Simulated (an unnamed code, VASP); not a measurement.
## One calculation of Zr27SiH4O54, two programs

```
Zr O H Si
1.0
    10.79752    0.00000    0.00000
     5.39876    9.35093    0.00000
     0.00000    0.00000   22.84678
Zr O H Si
27 54 4 1
Direct
  0.11111 0.11111 0.14158
  0.44444 0.11111 0.14158
  0.77778 0.11111 0.14158
  0.11111 0.44444 0.14158
  0.44444 0.44444 0.14158
  0.77778 0.44444 0.14158
  0.11111 0.77778 0.14158
  0.44444 0.77778 0.14158
  0.77778 0.77778 0.14158
  0.88605 0.22359 0.26776
  0.22271 0.22150 0.26708
  0.55734 0.22594 0.26962
  0.88835 0.55489 0.26863
  0.22328 0.55505 0.26739
  0.55733 0.54987 0.26977
  0.88841 0.89000 0.26865
  0.22265 0.88915 0.26706
  0.55251 0.89023 0.26837
  0.99942 0.99815 0.39578
  0.33360 0.00003 0.39426
  0.66862 0.99713 0.39710
  0.99937 0.33596 0.39565
  0.33008 0.32853 0.39446
  0.68115 0.32610 0.40749
  0.00911 0.66221 0.39280
  0.32999 0.67481 0.39439
  0.66939 0.66883 0.39752
  0.11064 0.11127 0.42844
  0.44652 0.10998 0.42897
  0.78702 0.09186 0.43011
  0.10967 0.44479 0.42951
  0.39344 0.46835 0.45065
  0.78672 0.45476 0.42979
  0.10979 0.77860 0.42960
  0.44717 0.77634 0.42874
  0.76817 0.78238 0.43131
  0.88889 0.22222 0.17374
  0.22222 0.22222 0.17374
  0.55556 0.22222 0.17374
  0.88889 0.55556 0.17374
  0.22222 0.55556 0.17374
  0.55556 0.55556 0.17374
  0.88889 0.88889 0.17374
  0.22222 0.88889 0.17374
  0.55556 0.88889 0.17374
  0.99903 0.00329 0.30257
  0.32937 0.00190 0.30140
  0.66176 0.01254 0.30430
  0.99894 0.33099 0.30252
  0.33518 0.32904 0.30014
  0.67019 0.33143 0.29145
  0.00721 0.66321 0.29882
  0.33491 0.66945 0.30004
  0.66131 0.65912 0.30465
  0.11143 0.11097 0.23495
  0.44460 0.10796 0.23563
  0.78163 0.10477 0.23492
  0.11063 0.44234 0.23595
  0.44006 0.44665 0.23552
  0.78139 0.44713 0.23499
  0.11063 0.78040 0.23588
  0.44472 0.78066 0.23561
  0.77404 0.77948 0.23918
  0.88040 0.22639 0.36641
  0.22374 0.22256 0.36358
  0.54886 0.24923 0.36906
  0.89133 0.56270 0.36140
  0.22904 0.55218 0.36206
  0.54741 0.53361 0.36900
  0.89093 0.87961 0.36150
  0.22382 0.88684 0.36366
  0.55433 0.89000 0.36141
  0.00000 0.00000 0.10942
  0.33333 0.00000 0.10942
  0.66667 0.00000 0.10942
  0.00000 0.33333 0.10942
  0.33333 0.33333 0.10942
  0.66667 0.33333 0.10942
  0.00000 0.66667 0.10942
  0.33333 0.66667 0.10942
  0.66667 0.66667 0.10942
  0.65910 0.33801 0.48874
  0.47601 0.31413 0.54645
  0.47162 0.54621 0.54580
  0.25272 0.53759 0.54606
  0.40399 0.46382 0.52406
```

Alike in both runs: task single point; functional revPBE; dispersion D3(BJ); k mesh 1 × 1 × 1; occupations gaussian, width 0.03 eV; no spin polarisation.

|  | VASP | unnamed code |
| --- | --- | --- |
| version | VASP 6.6.1 | unnamed code |
| potentials or method | VASP PAW PBE potentials, release 64 (Zr_sv, O, H, Si) | scalar-relativistic, plane waves, PAW |
| plane-wave cutoff (eV) | 520 | 420 |
| valence electrons in the cell | 656 | 656 |

|  | VASP | unnamed code | unnamed code less VASP |
| --- | --- | --- | --- |
| rms of the force components (eV/Å) | 0.171 | 0.173 | +0.0014 |

VASP's potentials were made for PBE, not for revPBE.

The k mesh is coarse, so the values compare programs but aren't converged.

Time and hardware:

|  | VASP | unnamed code |
| --- | --- | --- |
| wall time | not given | 2 s |
| run on | 4 cores (one MPI rank each) | 4 threads |
| processor | AMD EPYC 7R43 (Zen 3) | AMD EPYC 7R13 (Zen 3) |
| GPUs | none | 1 NVIDIA H100 GPU |
| launch command | `mpirun -np 4 vasp_gam > vasp.out` | not recorded |

Each time is that of a single run on a shared host, so it is rough. A time includes anything else that the run computed. The unnamed code was a development build. These times show the scale of the cost.
